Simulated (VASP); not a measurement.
Here is a VASP 6.6.1 calculation.

The input INCAR:

```
ALGO = Fast
EDIFF = 1E-6
ENCUT = 520
GGA = PE
ISIF = 2
ISMEAR = 0
LASPH = T
LCHARG = F
LREAL = F
LWAVE = F
NBANDS = 28
NELM = 80
PREC = Accurate
SIGMA = 0.1
```

KPOINTS

```
k-points
0
Gamma
  4 4 4
```

The input POSCAR:

```
Ba3Ta
1.0
    5.0032116442      0.0000000000      0.0000000000
    0.0000000000      5.0032116442      0.0000000000
    0.0000000000      0.0000000000      4.9517856116
Ba Ta
3 1
Direct
    0.0000000000      0.5000000000      0.5000000000
    0.5000000000      0.0000000000      0.5000000000
    0.5000000000      0.5000000000      0.0000000000
    0.0000000000      0.0000000000      0.0000000000
```

Potentials or basis: VASP PAW PBE potentials, release 64 (Ba_sv, Ta_pv).

Launch:

```sh
$ cat potpaw_PBE.64/Ba_sv/POTCAR potpaw_PBE.64/Ta_pv/POTCAR > POTCAR
$ mpirun -np 1 vasp_std > vasp.out
```

Q: Predict the band gap on the k mesh.

A: Zero (an odd number of electrons rules out a gap without spin polarisation).

Q: What does it give for the pressure?

A: 7.4 GPa.

Caveat: the cell stands under pressure; spin-orbit coupling is left out, which moves the levels of the heavy elements.

Time and hardware: the PBE single point behind this (4 atoms in its input) took 42 s (wall time) on one MPI rank of Intel Xeon 6975P-C (Granite Rapids). The host was shared with other jobs.
